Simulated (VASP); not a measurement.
# Al (C2/c) in VASP: relaxation of cell and atoms with PBEsol

Aim: the relaxation of cell and atoms of Al with PBEsol.

Everything below comes from runs of VASP 6.6.1. Logs are shortened: lines on timing, memory, paths and dates and some standing lists are left out, and cuts for length are marked.

### Step 1. The cell of the first run

It takes space group C2/c (No. 15, monoclinic). Conventional cell: a = 2.804 Å, b = 5.066 Å, c = 4.628 Å, α = 90.00°, β = 93.41°, γ = 90.00°. Within 3.7 Å of Al (site symmetry 2) lie 12 Al at 2.78 to 2.91 Å.

### Step 2. Relaxation of cell and atoms, PBEsol

Contents of INCAR:

```
  PREC = Accurate
  ENCUT = 600
  EDIFF = 1E-7
  ISMEAR = 0
  SIGMA = 0.1
  LREAL = False
  LASPH = True
  NELM = 60
  ALGO = Fast
  ISIF = 3
  LWAVE = False
  LCHARG = False
  GGA = PS
  IBRION = 2
  NSW = 100
  EDIFFG = -0.01
```

Contents of KPOINTS:

```
Automatic mesh
0
Gamma
  22 22 12
```

Contents of POSCAR:

```
Al
1.0
    1.4020644116     -2.5329384058      0.0000000000
    1.4020644116      2.5329384058      0.0000000000
   -0.2752727796      0.0000000000      4.6198471982
Al
2
Direct
    0.3372401748      0.6627598252      0.7500000000
    0.6627598252      0.3372401748      0.2500000000
```

Potentials or basis: VASP PAW PBE potentials, release 64 (Al).

Started as:

```sh
$ cat potpaw_PBE.64/Al/POTCAR > POTCAR
$ mpirun -np 1 vasp_std > vasp.out
```

OUTCAR:

```text
PREC = Accurate
   ENCUT = 600
   EDIFF = 1E-7
   ISMEAR = 0
   LREAL = False
   LASPH = True
   NELM = 60
   ISIF = 3
   GGA = PS
   IBRION = 2
   NSW = 100
   EDIFFG = -0.01

 ion  position               nearest neighbor table
   1  0.337  0.663  0.750-   2 2.78   2 2.78   2 2.84   2 2.84   2 2.91   2 2.91
   2  0.663  0.337  0.250-   1 2.78   1 2.78   1 2.84   1 2.84   1 2.91   1 2.91

  LATTYP: Found a base centered monoclinic cell.
 ALAT       =     2.8041288232
 B/A-ratio  =     1.8065777755
 C/A-ratio  =     1.6504380732
 COS(beta)  =    -0.0594793307

  Lattice vectors:

 A1 = (   1.4020644116,  -2.5329384058,   0.0000000000)
 A2 = (   1.4020644116,   2.5329384058,   0.0000000000)
 A3 = (  -0.2752727796,   0.0000000000,   4.6198471982)

Analysis of symmetry for initial positions (statically):
=====================================================================
 Subroutine PRICEL returns:
 Original cell was already a primitive cell.

 Routine SETGRP: Setting up the symmetry group for a
 base centered monoclinic supercell.

 Subroutine GETGRP returns: Found  4 space group operations
 (whereof  2 operations were pure point group operations)
 out of a pool of  4 trial point group operations.

The static configuration has the point symmetry S_2 .
 The point group associated with its full space group is C_2h.

Analysis of symmetry for dynamics (positions and initial velocities):
=====================================================================
 Subroutine PRICEL returns:
 Original cell was already a primitive cell.

 Routine SETGRP: Setting up the symmetry group for a
 base centered monoclinic supercell.

 Subroutine GETGRP returns: Found  4 space group operations
 (whereof  2 operations were pure point group operations)
 out of a pool of  4 trial point group operations.

The dynamic configuration has the point symmetry S_2 .
 The point group associated with its full space group is C_2h.

 Subroutine INISYM returns: Found  4 space group operations
 (whereof  2 operations are pure point group operations),
 and found     1 'primitive' translations

----------------------------------------------------------------------------------------

                                     Primitive cell

  volume of cell :      32.8133

  direct lattice vectors                    reciprocal lattice vectors
     1.402064412 -2.532938406  0.000000000     0.356616997 -0.197399194  0.021248961
     1.402064412  2.532938406  0.000000000     0.356616997  0.197399194  0.021248961
    -0.275272780  0.000000000  4.619847198     0.000000000  0.000000000  0.216457376

  length of vectors
     2.895092672  2.895092672  4.628040972     0.408158845  0.408158845  0.216457376

  position of ions in fractional coordinates (direct lattice)
     0.337240175  0.662759825  0.750000000
     0.662759825  0.337240175  0.250000000

  ion indices of the primitive-cell ions
   primitive index   ion index
                 1           1
                 2           2

----------------------------------------------------------------------------------------

 KPOINTS: Automatic mesh

Automatic generation of k-mesh.
 Grid dimensions read from file:
 generate k-points for:   22   22   12

 Generating k-lattice:

  Cartesian coordinates                     Fractional coordinates (reciprocal lattice)
     0.016209863 -0.008972691  0.000965862     0.045454545  0.000000000  0.000000000
     0.016209863  0.008972691  0.000965862     0.000000000  0.045454545  0.000000000
     0.000000000  0.000000000  0.018038115     0.000000000  0.000000000  0.083333333

  Length of vectors
     0.018552675  0.018552675  0.018038115

  Shift w.r.t. Gamma in fractional coordinates (k-lattice)
     0.000000000  0.000000000  0.000000000

 Subroutine IBZKPT returns following result:
 ===========================================

 Found   1531 irreducible k-points:

 Following reciprocal coordinates:
            Coordinates               Weight
  0.000000  0.000000  0.000000      1.000000
  0.045455  0.000000  0.000000      4.000000
  0.090909  0.000000  0.000000      4.000000
  0.136364  0.000000  0.000000      4.000000
  0.181818 -0.000000  0.000000      4.000000
  0.227273  0.000000 -0.000000      4.000000
[... 16 lines left out ...]
  0.500000  0.045455  0.000000      4.000000
 -0.454545  0.045455  0.000000      4.000000
 [... further k-points ...]
   k-points           NKPTS =   1531   k-points in BZ     NKDIM =   1531   number of bands    NBANDS=      7
   number of dos      NEDOS =    301   number of ions     NIONS =      2
   total plane-waves  NPLWV =  23040
   dimension x,y,z NGX =    24 NGY =   24 NGZ =   40
   dimension x,y,z NGXF=    48 NGYF=   48 NGZF=   80
   ions per type =               2
   NGX,Y,Z   is equivalent  to a cutoff of  13.78, 13.78, 14.37 a.u.
   NGXF,Y,Z  is equivalent  to a cutoff of  27.56, 27.56, 28.74 a.u.
 SYSTEM =  unknown system
   PREC   = accura    normal or accurate (medium, high low for compatibility)
   ISTART =      0    job   : 0-new  1-cont  2-samecut
   ICHARG =      2    charge: 1-file 2-atom 10-const
   ISPIN  =      1    spin polarized calculation?
   LNONCOLLINEAR =      F non collinear calculations
   LSORBIT =      F    spin-orbit coupling
   LASPH  =      T    aspherical Exc in radial PAW
   ENCUT  =  600.0 eV  44.10 Ry    6.64 a.u.   5.78  5.78  9.24*2*pi/ulx,y,z
   NELM   =     60;   NELMIN=  2; NELMDL= -5     # of ELM steps
   EDIFF  = 0.1E-06   stopping-criterion for ELM
   LREAL  =      F    real-space projection
   EDIFFG = -.1E-01   stopping-criterion for IOM
   NSW    =    100    number of steps for IOM
   IBRION =      2    ionic relax: 0-MD 1-quasi-New 2-CG
   NFREE  =      1    steps in history (QN), initial steepest desc. (CG)
   ISIF   =      3    stress and relaxation
   ISYM   =      2    0-nonsym 1-usesym 2-fastsym
   POTIM  = 0.5000    time-step for ionic-motion
   TEBEG  =    0.0;   TEEND  =   0.0 temperature during run
   PSTRESS=    0.0 pullay stress
   NELECT =       6.0000    total number of electrons
   NUPDOWN=      -1.0000    fix difference up-down
   EMIN   =  10.00;   EMAX   =-10.00  energy-range for DOS
   EFERMI =   0.00;   METHOD = LEGACY
   ISMEAR =     0;   SIGMA  =   0.10  broadening in eV -4-tet -1-fermi 0-gaus
   EFERMI_NEDOS =   21; number of points for ismear=-14 and -15
   IALGO  =     68    algorithm
   IMIX   =      4    mixing-type and parameters
     AMIX     =   0.40;   BMIX     =  1.00
     AMIX_MAG =   1.60;   BMIX_MAG =  1.00
  volume/ion in A,a.u.               =      16.41       110.72
  Fermi-wavevector in a.u.,A,eV,Ry     =   0.929199  1.755931 11.747405  0.863410
  Thomas-Fermi vector in A             =   2.055456
   LORBIT       =      0    0 simple, 1 ext, 2 COOP (PROOUT), +10 PAW based schemes
   GGA     = PS    functional components
   LHFCALC =     F    Hartree Fock is set to
   AEXX    =    0.0000 exact exchange contribution
   IVDW    =     0    specifies the selected vdW correction
   LEPSILON=     F    determine dielectric tensor
   LRPA    =     F    only Hartree local field effects (RPA)
 conjugate gradient relaxation of ions
 non-spin polarized calculation
 RMM-DIIS sequential band-by-band and
 Gauss-broadening in eV      SIGMA  =   0.10
  energy-cutoff  :      600.00
  volume of cell :       32.81
 maximum number of plane-waves:      1116
   NGX = 11   NGY = 11   NGZ = 19

--------------------------------------- Ionic step        1  -------------------------------------------

 number of electron       6.0000000 magnetization

 Free energy of the ion-electron system (eV)
  ---------------------------------------------------
  ext. energy  EPLUGINS =         0.00000000
  ---------------------------------------------------
  free energy    TOTEN  =        -8.10812058 eV

  energy without entropy =       -8.10386980  energy(sigma->0) =       -8.10599519

------------------------ aborting loop because EDIFF is reached ----------------------------------------

  FORCE on cell =-STRESS in cart. coord.  units (eV):
  Direction    XX          YY          ZZ          XY          YZ          ZX
  --------------------------------------------------------------------------------------
  -------------------------------------------------------------------------------------
  Total        0.1175790     -0.4741104      0.2686081      0.0000000      0.0000000      0.1889785
  in kB        5.7410322    -23.1494088     13.1153374      0.0000000      0.0000000      9.2272618
  external PRESSURE =      -1.4310131 kB  Pullay stress =       0.0000000 kB
[... 89 lines left out ...]
  FREE ENERGIE OF THE ION-ELECTRON SYSTEM (eV)
  ---------------------------------------------------
  free  energy   TOTEN  =        -8.1188339397 eV

  energy  without entropy=       -8.1146015562  energy(sigma->0) =       -8.11671775

[... ionic steps 4 to 15 ...]

--------------------------------------- Ionic step       16  -------------------------------------------

 number of electron       6.0000000 magnetization

------------------------ aborting loop because EDIFF is reached ----------------------------------------

  FORCE on cell =-STRESS in cart. coord.  units (eV):
  Direction    XX          YY          ZZ          XY          YZ          ZX
  --------------------------------------------------------------------------------------
  -------------------------------------------------------------------------------------
  Total       -0.0005521      0.0021733     -0.0304071      0.0000000      0.0000000      0.0149364
  in kB       -0.0270651      0.1065444     -1.4906702      0.0000000      0.0000000      0.7322398
  external PRESSURE =      -0.4703969 kB  Pullay stress =       0.0000000 kB
[... 57 lines left out ...]
  energy  without entropy=       -8.1176946037  energy(sigma->0) =       -8.11962134

--------------------------------------- Ionic step       18  -------------------------------------------

 number of electron       6.0000000 magnetization

 Free energy of the ion-electron system (eV)
  ---------------------------------------------------
  ext. energy  EPLUGINS =         0.00000000
  ---------------------------------------------------
  free energy    TOTEN  =        -8.12157018 eV

  energy without entropy =       -8.11772050  energy(sigma->0) =       -8.11964534

 E-fermi :   8.0513     XC(G=0): -10.2965

 val. band max:        8.0505257209   @ k =  -0.0455   0.4091   0.4167
 cond. band min:       8.0525505539   @ k =   0.3636   0.2727   0.5000
 fundamental gap:      0.0020248330
 Fermi energy:         8.0513070946

 k-point     1 :       0.0000    0.0000    0.0000
  band No.  band energies     occupation
      1      -3.1454      2.00000
      2       3.3505      2.00000
      3       3.4895      2.00000
      4      18.9322      0.00000
      5      18.9415      0.00000
      6      19.2567      0.00000
      7      19.2673      0.00000
[... 221 lines left out ...]
 k-point    24 :      -0.4545    0.0455    0.0000
  band No.  band energies     occupation
      1       1.3945      2.00000
      2       4.5622      2.00000
      3       7.6086      2.00000
      4       8.0261      1.27800
      5      10.8453      0.00000
      6      11.0086      0.00000
      7      13.2139      0.00000

 [... further k-points ...]

------------------------ aborting loop because EDIFF is reached ----------------------------------------

  FORCE on cell =-STRESS in cart. coord.  units (eV):
  Direction    XX          YY          ZZ          XY          YZ          ZX
  --------------------------------------------------------------------------------------
  -------------------------------------------------------------------------------------
  Total        0.0006573     -0.0057204      0.0135321      0.0000000      0.0000000      0.0055129
  in kB        0.0322492     -0.2806795      0.6639719      0.0000000      0.0000000      0.2704952
  external PRESSURE =       0.1385139 kB  Pullay stress =       0.0000000 kB
[... 17 lines left out ...]
  FREE ENERGIE OF THE ION-ELECTRON SYSTEM (eV)
  ---------------------------------------------------
  free  energy   TOTEN  =        -8.1215701838 eV

  energy  without entropy=       -8.1177205029  energy(sigma->0) =       -8.11964534

 reached required accuracy - stopping structural energy minimisation
```

It took 73 min on 1 thread of Intel Xeon 8259CL, shared host; peak memory 0.55 GiB.

Results:

| Item | Value |
| --- | --- |
| Free energy | -8.1216 eV |
| Relaxed volume | 16.33 Å³/atom |
| Relaxed cell | a = 2.834 Å, b = 2.834 Å, c = 4.695 Å, α = 90.06°, β = 90.06°, γ = 120.02° |
| Space group after relaxing (to 0.1 Å) | P6_3/mmc (No. 194) |
| Energy gained by relaxing | 6.7 meV/atom |
| Ionic steps | 18 |
| Pressure after relaxing | 0.0 GPa |
| Band gap on the k mesh | zero (bands 3 and 4 overlap by 7.31 eV) |

Stress tensor (GPa, compression positive):
```
 0.00  0.00  0.03
 0.00 -0.03  0.00
 0.03  0.00  0.07
```

The path:
```csv
step,energy change (eV),largest force (eV/Å),pressure (GPa),volume (Å³)
1,0.0000,0.0043,-0.14,32.81
2,-0.0074,0.0176,-0.07,32.74
3,-0.0107,0.0257,0.07,32.66
4,-0.0096,0.0355,0.52,32.49
5,-0.0115,0.0302,0.21,32.60
6,-0.0115,0.0306,0.22,32.60
7,-0.0121,0.0288,-0.14,32.73
8,-0.0122,0.0272,-0.38,32.83
9,-0.0126,0.0244,-0.24,32.76
10,-0.0128,0.0207,-0.07,32.69
11,-0.0128,0.0201,-0.05,32.68
12,-0.0130,0.0165,0.06,32.63
13,-0.0132,0.0100,0.26,32.55
14,-0.0133,0.0064,0.10,32.62
15,-0.0134,0.0041,-0.01,32.67
16,-0.0134,0.0029,-0.05,32.68
17,-0.0134,0.0011,-0.10,32.70
18,-0.0134,0.0003,0.01,32.65
```

Final structure:
```yaml
crystal:
  lattice:
    - [1.41611, -2.45473, 0.04054]
    - [1.41611, 2.45473, 0.04054]
    - [-0.14412, 0.00000, 4.69263]
  atoms:
    - { symbol: Al, position: [0.33337, 0.66663, 0.75000] }
    - { symbol: Al, position: [0.66663, 0.33337, 0.25000] }
```

Levels at points of the mesh, in eV from the Fermi level:
```csv
k point,band 1,band 2,band 3,band 4,band 5,band 6,band 7
"(0.00, 0.00, 0.00)",-11.20,-4.70,-4.56,10.88,10.89,11.21,11.22
"(0.50, 0.00, 0.00)",-5.27,-5.12,0.61,1.03,1.46,1.70,5.81
"(0.50, 0.50, 0.00)",-5.28,-5.12,0.61,1.03,1.46,1.69,5.82
"(0.00, 0.00, 0.50)",-9.53,-9.53,3.20,3.20,12.05,12.05,12.06
"(0.50, 0.00, 0.50)",-3.93,-3.92,-3.21,-3.18,7.24,7.24,7.58
"(0.50, 0.50, 0.50)",-3.93,-3.93,-3.20,-3.20,7.25,7.25,7.59
```

Caveat: the PAW data sets were made with another functional, which shifts forces and pressure a little.
